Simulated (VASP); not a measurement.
Crystal: GaAs2.

```
Ga As
1.0
     3.87303    0.00000    0.00000
    -1.93652    3.35414    0.00000
     0.00000    0.00000    5.29059
Ga As
1 2
Direct
  0.00000 0.00000 0.50000
  0.33333 0.66667 0.77054
  0.33333 0.66667 0.22946
```

The cell was generated, and may not be a known phase.

* Program: VASP 6.6.1
* Task: relaxation of cell and atoms
* Functional: PBE
* Potentials or basis: VASP PAW PBE potentials, release 64 (Ga_d, As)
* Cutoff: 500 eV
* k mesh: 6 × 6 × 4
* Occupations: gaussian, width 0.1 eV
* Spin: no spin polarisation

At the start: pressure 1.3 GPa; volume 22.91 Å³/atom.

**Question.** How do energy, volume and symmetry change on relaxing?

**Answer.** Over 8 steps the energy falls by 25.0 meV/atom and the volume is 22.86 Å³/atom (-0.2 %); space group P-6m2 (No. 187, to 0.1 Å) before and after.

Step by step:
```tsv
step	energy change (eV)	largest force (eV/Å)	pressure (GPa)	volume (Å³)
1	0.0000	0.6665	1.35	68.73
2	-0.0579	0.2119	-1.28	70.62
3	-0.0585	0.1432	-1.04	70.44
4	-0.0721	0.1740	-0.48	69.17
5	-0.0729	0.1591	-0.32	68.85
6	-0.0746	0.0368	0.26	68.34
7	-0.0747	0.0522	0.18	68.41
8	-0.0750	0.0051	-0.02	68.57
```

Final structure:
```
Ga As
1.0
     3.79356    0.00000    0.00000
    -1.89678    3.28532    0.00000
     0.00000    0.00000    5.50186
Ga As
1 2
Direct
  0.00000 0.00000 0.50000
  0.33333 0.66667 0.77349
  0.33333 0.66667 0.22651
```

Caveat: an odd number of electrons without spin polarisation forces a metal; a magnetic or distorted state may lie lower.

The PBE cell relaxation behind this (3 atoms in its input) took 1.8 min of wall time on one MPI rank of Intel Xeon 8481C. Launch command: `mpirun -np 1 vasp_std > vasp.out`. The host was shared with other jobs, which can slow a run.
